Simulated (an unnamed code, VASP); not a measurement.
BeS in VASP and in the unnamed code

Contents of INCAR:

```
ALGO = Normal
EDIFF = 1E-6
ENCUT = 600
GGA = PE
GGA_COMPAT = False
ISIF = 2
ISMEAR = 0
LASPH = True
LCHARG = False
LREAL = False
LWAVE = False
NBANDS = 11
NELM = 120
PREC = Accurate
SIGMA = 0.02
```

File KPOINTS:

```
k-points
0
Gamma
  8 8 8
```

File POSCAR:

```
BeS
1.0
    0.0000000000      2.4250000000      2.4250000000
    2.4250000000      0.0000000000      2.4250000000
    2.4250000000      2.4250000000      0.0000000000
Be S
1 1
Direct
    0.0000000000      0.0000000000      0.0000000000
    0.7685567010      0.7685567010      0.7314432990
```

Input for the unnamed code:

```yaml
crystal:
  lattice:
    - [0.0, 2.425, 2.425]
    - [2.425, 0.0, 2.425]
    - [2.425, 2.425, 0.0]
  atoms:
    - { symbol: Be, position: [0.0, 0.0, 0.0] }
    - { symbol: S, position: [0.768556701, 0.768556701, 0.731443299] }
basis:
  ecutwfc: 420
kpoints:
  mp_grid: { grid: [8, 8, 8] }
hamiltonian:
  xc: pbe
scf:
  occupations: { method: gaussian, width: 0.02 }
output:
  forces: true
  stress: true
  eigenvalues: true
```

Change from the starting cell: one atom moved.

Alike in both runs: task single point; functional PBE; k mesh 8 × 8 × 8; occupations gaussian, width 0.02 eV; no spin polarisation.

```csv
,VASP,unnamed code
version,VASP 6.6.1,unnamed code
potentials or method,"VASP PAW PBE potentials, release 64 (Be, S), cutoff 600 eV","scalar-relativistic, plane waves, PAW"
valence electrons in the cell,8,8
```

The unnamed code gave:

```
gap on the k mesh at the Fermi level (eV)                     : 2.81
least direct gap on the mesh (eV)                             : 5.28
pressure (GPa)                                                : 2.0
traceless stress, the component that is largest in VASP (GPa) : 2.28
rms of the force components (eV/Å)                            : 0.435
```

Question: Estimate VASP's values.

Answer: gap on the k mesh at the Fermi level (eV): 2.81; least direct gap on the mesh (eV): 5.31; pressure (GPa): 2.0; traceless stress, the component that is largest in VASP (GPa): 2.29; rms of the force components (eV/Å): 0.434.

Atom by atom the forces differ by 0.001 eV/Å (rms over components). The functional is the same, so the differences come from potentials, cutoffs and numerics.
